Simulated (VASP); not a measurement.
# Fe (Fm-3m) in VASP: further runs

Runs on Fe. Level: PBE. Tasks: single point.

Everything below comes from runs of VASP 6.6.1. Logs are shortened: lines on timing, memory, paths and dates and some standing lists are left out, and cuts for length are marked.

## 1. The cell of the first run

The structure is cubic, space group Fm-3m (No. 225). Conventional cell: a = 3.539 Å, b = 3.539 Å, c = 3.539 Å, α = 90.00°, β = 90.00°, γ = 90.00°. Within 3.3 Å of Fe (site symmetry m-3m) lie 12 Fe at 2.50 Å.

This isn't the form of Fe at room conditions, which is bcc.

## 2. Single point, PBE

The input, INCAR:

```
PREC     = Accurate       # precision mode
ENCUT    = 600            # plane-wave cutoff, eV
EDIFF    = 1E-6           # SCF threshold, eV
ISMEAR   = -1             # smearing method
SIGMA    = 0.05           # smearing width, eV
LREAL    = F              # projectors in reciprocal space
LASPH    = T              # aspherical terms in the spheres
NELM     = 120            # most SCF steps
ALGO     = Normal         # electronic algorithm
ISIF     = 2              # what is computed and relaxed
LWAVE    = F              # write WAVECAR
LCHARG   = F              # write CHGCAR
GGA      = PE             # functional
ISYM     = 0            
NBANDS   = 15             # bands
GGA_COMPAT= F
```

The input, KPOINTS:

```
Automatic mesh
0
Gamma
  13 13 7
```

The input, POSCAR:

```
Fe
1.0
    0.0000000000      1.7695000000      1.7695000000
    1.7695000000      0.0000000000      1.7695000000
    3.5390000000      3.5390000000      0.0000000000
Fe
2
Direct
    0.0000000000      0.0000000000      0.0000000000
    0.0000000000      0.0000000000      0.5000000000
```

Potentials or basis: VASP PAW PBE potentials, release 64 (Fe).

Command:

```console
> cat potpaw_PBE.64/Fe/POTCAR > POTCAR
> mpirun -np 1 vasp_std > vasp.out
```

OUTCAR:

```text
PREC = Accurate
   ENCUT = 600
   EDIFF = 1E-6
   ISMEAR = -1
   LREAL = F
   LASPH = T
   NELM = 120
   ISIF = 2
   GGA = PE
   ISYM = 0

 ion  position               nearest neighbor table
   1  0.000  0.000  0.000-   2 2.50   2 2.50   2 2.50   2 2.50   2 2.50   2 2.50
   2  0.000  0.000  0.500-   1 2.50   1 2.50   1 2.50   1 2.50   1 2.50   1 2.50

IMPORTANT INFORMATION: All symmetrisations will be switched off!
NOSYMM: (Re-)initialisation of all symmetry stuff for point group C_1.

----------------------------------------------------------------------------------------

                                     Primitive cell

  volume of cell :      22.1621

  direct lattice vectors                    reciprocal lattice vectors
     0.000000000  1.769500000  1.769500000    -0.282565697  0.282565697  0.282565697
     1.769500000  0.000000000  1.769500000     0.282565697 -0.282565697  0.282565697
     3.539000000  3.539000000  0.000000000     0.141282848  0.141282848 -0.141282848

  length of vectors
     2.502450899  2.502450899  5.004901797     0.489418143  0.489418143  0.244709071

  position of ions in fractional coordinates (direct lattice)
     0.000000000  0.000000000  0.000000000
     0.000000000  0.000000000  0.500000000

  ion indices of the primitive-cell ions
   primitive index   ion index
                 1           1
                 2           2

----------------------------------------------------------------------------------------

 KPOINTS: Automatic mesh

Automatic generation of k-mesh.
 Grid dimensions read from file:
 generate k-points for:   13   13    7

 Generating k-lattice:

  Cartesian coordinates                     Fractional coordinates (reciprocal lattice)
    -0.021735823  0.021735823  0.021735823     0.076923077  0.000000000  0.000000000
     0.021735823 -0.021735823  0.021735823     0.000000000  0.076923077  0.000000000
     0.020183264  0.020183264 -0.020183264     0.000000000  0.000000000  0.142857143

  Length of vectors
     0.037647549  0.037647549  0.034958439

  Shift w.r.t. Gamma in fractional coordinates (k-lattice)
     0.000000000  0.000000000  0.000000000

 -----------------------------------------------------------------------------
|                                                                             |
|           W    W    AA    RRRRR   N    N  II  N    N   GGGG   !!!           |
|           W    W   A  A   R    R  NN   N  II  NN   N  G    G  !!!           |
|           W    W  A    A  R    R  N N  N  II  N N  N  G       !!!           |
|           W WW W  AAAAAA  RRRRR   N  N N  II  N  N N  G  GGG   !            |
|           WW  WW  A    A  R   R   N   NN  II  N   NN  G    G                |
|           W    W  A    A  R    R  N    N  II  N    N   GGGG   !!!           |
|                                                                             |
|     Your reciprocal lattice and k-lattice belong to different lattice       |
|     classes:                                                                |
|                                                                             |
|        The reciprocal lattice is rhombohedral (trigonal),                   |
|        whereas your k-lattice is base-centered monoclinic.                  |
|                                                                             |
|     Results are often still useful ...                                      |
|                                                                             |
 -----------------------------------------------------------------------------

 WARNING: IBZKPT: internal override: KBLOWUP is changed to .FALSE.
      ... skipping the blow-up phase ...

 Subroutine IBZKPT returns following result:
 ===========================================

 Found    592 irreducible k-points:

 Following reciprocal coordinates:
            Coordinates               Weight
  0.000000  0.000000  0.000000      1.000000
  0.076923  0.000000  0.000000      2.000000
  0.153846  0.000000  0.000000      2.000000
  0.230769  0.000000  0.000000      2.000000
  0.307692  0.000000  0.000000      2.000000
  0.384615  0.000000  0.000000      2.000000
[... 16 lines left out ...]
  0.153846  0.153846  0.000000      2.000000
  0.230769  0.153846  0.000000      2.000000
 [... further k-points ...]
   k-points           NKPTS =    592   k-points in BZ     NKDIM =    592   number of bands    NBANDS=     15
   number of dos      NEDOS =    301   number of ions     NIONS =      2
   total plane-waves  NPLWV =  16000
   dimension x,y,z NGX =    20 NGY =   20 NGZ =   40
   dimension x,y,z NGXF=    40 NGYF=   40 NGZF=   80
   ions per type =               2
   NGX,Y,Z   is equivalent  to a cutoff of  13.29, 13.29, 13.29 a.u.
   NGXF,Y,Z  is equivalent  to a cutoff of  26.57, 26.57, 26.57 a.u.
 SYSTEM =  unknown system
   PREC   = accura    normal or accurate (medium, high low for compatibility)
   ISTART =      0    job   : 0-new  1-cont  2-samecut
   ICHARG =      2    charge: 1-file 2-atom 10-const
   ISPIN  =      1    spin polarized calculation?
   LNONCOLLINEAR =      F non collinear calculations
   LSORBIT =      F    spin-orbit coupling
   LASPH  =      T    aspherical Exc in radial PAW
   ENCUT  =  600.0 eV  44.10 Ry    6.64 a.u.   5.00  5.00 10.00*2*pi/ulx,y,z
   NELM   =    120;   NELMIN=  2; NELMDL= -5     # of ELM steps
   EDIFF  = 0.1E-05   stopping-criterion for ELM
   LREAL  =      F    real-space projection
   EDIFFG = 0.1E-04   stopping-criterion for IOM
   NSW    =      0    number of steps for IOM
   IBRION =     -1    ionic relax: 0-MD 1-quasi-New 2-CG
   NFREE  =      0    steps in history (QN), initial steepest desc. (CG)
   ISIF   =      2    stress and relaxation
   ISYM   =      0    0-nonsym 1-usesym 2-fastsym
   POTIM  = 0.5000    time-step for ionic-motion
   TEBEG  =    0.0;   TEEND  =   0.0 temperature during run
   PSTRESS=    0.0 pullay stress
   NELECT =      16.0000    total number of electrons
   NUPDOWN=      -1.0000    fix difference up-down
   EMIN   =  10.00;   EMAX   =-10.00  energy-range for DOS
   EFERMI =   0.00;   METHOD = LEGACY
   ISMEAR =    -1;   SIGMA  =   0.05  broadening in eV -4-tet -1-fermi 0-gaus
   EFERMI_NEDOS =   21; number of points for ismear=-14 and -15
   IALGO  =     38    algorithm
   IMIX   =      4    mixing-type and parameters
     AMIX     =   0.40;   BMIX     =  1.00
     AMIX_MAG =   1.60;   BMIX_MAG =  1.00
  volume/ion in A,a.u.               =      11.08        74.78
  Fermi-wavevector in a.u.,A,eV,Ry     =   1.468625  2.775299 29.345855  2.156859
  Thomas-Fermi vector in A             =   2.584100
   LORBIT       =      0    0 simple, 1 ext, 2 COOP (PROOUT), +10 PAW based schemes
   GGA     = PE    functional components
   LHFCALC =     F    Hartree Fock is set to
   AEXX    =    0.0000 exact exchange contribution
   IVDW    =     0    specifies the selected vdW correction
   LEPSILON=     F    determine dielectric tensor
   LRPA    =     F    only Hartree local field effects (RPA)
 non-spin polarized calculation
  energy-cutoff  :      600.00
  volume of cell :       22.16
 maximum number of plane-waves:       756
   NGX =  9   NGY =  9   NGZ = 19

 number of electron      15.9999989 magnetization

 Free energy of the ion-electron system (eV)
  ---------------------------------------------------
  ext. energy  EPLUGINS =         0.00000000
  ---------------------------------------------------
  free energy    TOTEN  =       -16.05361934 eV

  energy without entropy =      -16.01806941  energy(sigma->0) =      -16.03584438

 E-fermi :   5.9521     XC(G=0): -13.3083

 val. band max:        5.9515621171   @ k =  -0.3846   0.2308   0.0000
 cond. band min:       5.9523339666   @ k =   0.4615  -0.3846   0.4286
 fundamental gap:      0.0007718495
 Fermi energy:         5.9520645135

 k-point     1 :       0.0000    0.0000    0.0000
  band No.  band energies     occupation
      1      -2.4382      2.00000
      2       1.5380      2.00000
      3       4.4103      2.00000
      4       4.4118      2.00000
      5       4.4908      2.00000
      6       4.4936      2.00000
      7       4.4970      2.00000
      8       5.8711      1.66949
      9       5.8730      1.65884
     10       6.1565      0.03296
     11       6.8211      0.00000
     12       6.8237      0.00000
     13      13.5203      0.00000
     14      27.2097      0.00000
     15      28.5972      0.00000

 k-point     2 :       0.0769    0.0000    0.0000
  band No.  band energies     occupation
      1      -2.2021      2.00000
      2       1.6797      2.00000
      3       4.2624      2.00000
      4       4.4101      2.00000
      5       4.5280      2.00000
      6       4.5575      2.00000
      7       4.5604      2.00000
      8       5.3529      1.99999
      9       5.8414      1.80287
     10       5.8436      1.79484
     11       6.8306      0.00000
     12       7.7076      0.00000
     13      13.6833      0.00000
     14      26.5679      0.00000
     15      28.1922      0.00000

 k-point     3 :       0.1538    0.0000    0.0000
  band No.  band energies     occupation
      1      -1.5211      2.00000
      2       2.0421      2.00000
      3       3.8075      2.00000
      4       4.2099      2.00000
      5       4.5918      2.00000
      6       4.6969      2.00000
      7       4.6985      2.00000
      8       4.8645      2.00000
      9       5.8071      1.89555
     10       5.8106      1.88846
     11       6.8520      0.00000
     12       8.7377      0.00000
     13      14.2465      0.00000
     14      24.5924      0.00000
     15      25.7682      0.00000
[... 343 lines left out ...]
 k-point    23 :       0.1538    0.1538    0.0000
  band No.  band energies     occupation
      1      -1.2262      2.00000
      2       1.9726      2.00000
      3       3.9485      2.00000
      4       4.0275      2.00000
      5       4.2828      2.00000
      6       4.8555      2.00000
      7       4.9201      2.00000
      8       4.9249      2.00000
      9       5.3855      1.99998
     10       6.0651      0.18898
     11       6.3003      0.00189
     12       8.2412      0.00000
     13      15.8343      0.00000
     14      23.5075      0.00000
     15      27.7068      0.00000

 k-point    24 :       0.2308    0.1538    0.0000
  band No.  band energies     occupation
      1      -0.4730      2.00000
      2       2.2202      2.00000
      3       3.6602      2.00000
      4       3.7013      2.00000
      5       3.9699      2.00000
      6       4.9231      2.00000
      7       5.1089      2.00000
      8       5.2071      2.00000
      9       5.4606      1.99989
     10       6.1832      0.01948
     11       6.2020      0.01341
     12       8.4503      0.00000
     13      17.1125      0.00000
     14      21.9086      0.00000
     15      25.1812      0.00000

 [... further k-points ...]

------------------------ aborting loop because EDIFF is reached ----------------------------------------

  FORCE on cell =-STRESS in cart. coord.  units (eV):
  Direction    XX          YY          ZZ          XY          YZ          ZX
  --------------------------------------------------------------------------------------
  -------------------------------------------------------------------------------------
  Total       -2.5931001     -2.5930984     -2.5711861     -0.0135094      0.0212273      0.0212261
  in kB     -187.4641254   -187.4640035   -185.8798885     -0.9766416      1.5345936      1.5345083
  external PRESSURE =    -186.9360058 kB  Pullay stress =       0.0000000 kB

 VOLUME and BASIS-vectors are now :
 -----------------------------------------------------------------------------
  energy-cutoff  :      600.00
  volume of cell :       22.16
      direct lattice vectors                 reciprocal lattice vectors
     0.000000000  1.769500000  1.769500000    -0.282565697  0.282565697  0.282565697
     1.769500000  0.000000000  1.769500000     0.282565697 -0.282565697  0.282565697
     3.539000000  3.539000000  0.000000000     0.141282848  0.141282848 -0.141282848

 POSITION                                       TOTAL-FORCE (eV/Angst)
 -----------------------------------------------------------------------------------
      0.00000      0.00000      0.00000         0.000001      0.000000     -0.000001
      1.76950      1.76950      0.00000        -0.000001     -0.000000      0.000001
 -----------------------------------------------------------------------------------
    total drift:                                0.000000     -0.000000     -0.000000

  FREE ENERGIE OF THE ION-ELECTRON SYSTEM (eV)
  ---------------------------------------------------
  free  energy   TOTEN  =       -16.0536193422 eV

  energy  without entropy=      -16.0180694128  energy(sigma->0) =      -16.03584438
```

Run time: 4.5 min. Hardware: 1 thread of Intel Xeon 8259CL, shared host; peak memory 0.32 GiB.

What came out:

- Free energy: -16.0536 eV
- Pressure: -18.7 GPa
- Band gap on the k mesh: zero (bands 8 and 9 overlap by 1.40 eV)

Caveat: the cell stands under tension; the run has no spin polarisation.

## 3. Single point, PBE, collinear spin

The input, INCAR:

```
PREC     = Accurate       # precision mode
ENCUT    = 520            # plane-wave cutoff, eV
EDIFF    = 1E-7           # SCF threshold, eV
ISMEAR   = -1             # smearing method
SIGMA    = 0.05           # smearing width, eV
LREAL    = False          # projectors in reciprocal space
LASPH    = True           # aspherical terms in the spheres
NELM     = 150            # most SCF steps
ALGO     = Normal         # electronic algorithm
ISIF     = 2              # what is computed and relaxed
LWAVE    = False          # write WAVECAR
LCHARG   = False          # write CHGCAR
ISPIN    = 2              # spin polarisation
MAGMOM   = 0 4            # initial moments
LORBIT   = 11             # projections on sites
LMAXMIX  = 4              # l up to which the mixer works
GGA      = PE             # functional
ISYM     = 0            
NBANDS   = 19             # bands
```

The input, KPOINTS:

```
regular mesh
0
Gamma
  13 13 7
```

POSCAR is that of step 2.

Potentials or basis: VASP PAW PBE potentials, release 64 (Fe).

Command:

```console
> cat potpaw_PBE.64/Fe/POTCAR > POTCAR
> mpirun -np 1 vasp_std > vasp.out
```

It took 10 min on 1 thread of Intel Xeon Platinum 8488C (Sapphire Rapids), shared host; peak memory 0.44 GiB.

It converged, with:

* Free energy: -16.1447 eV
* Pressure: -8.0 GPa
* Net moment: 0.69 μB per cell
* Site moments: Fe -1.06, +1.74 μB
* Valence electrons inside the program's atomic spheres: Fe 7.32, 7.30

Stress tensor (GPa, compression positive):
```
-8.04  2.61 -2.61
 2.61 -8.04 -2.61
-2.61 -2.61 -7.98
```

Levels at points of the mesh, in eV from the Fermi level:
Spin up:
```tsv
k point	band 5	band 6	band 7	band 8	band 9	band 10	band 11	band 12
(0.00, 0.00, 0.00)	-1.71	-1.68	-1.68	-0.35	-0.35	-0.02	1.01	1.01
```
Spin down:
```
           k point  band 4  band 5  band 6  band 7  band 8  band 9  band 10  band 11
(0.00, 0.00, 0.00)   -1.85   -1.43   -1.32   -1.32    0.01    0.08     0.08     1.31
```

Caveat: the cell stands under tension.
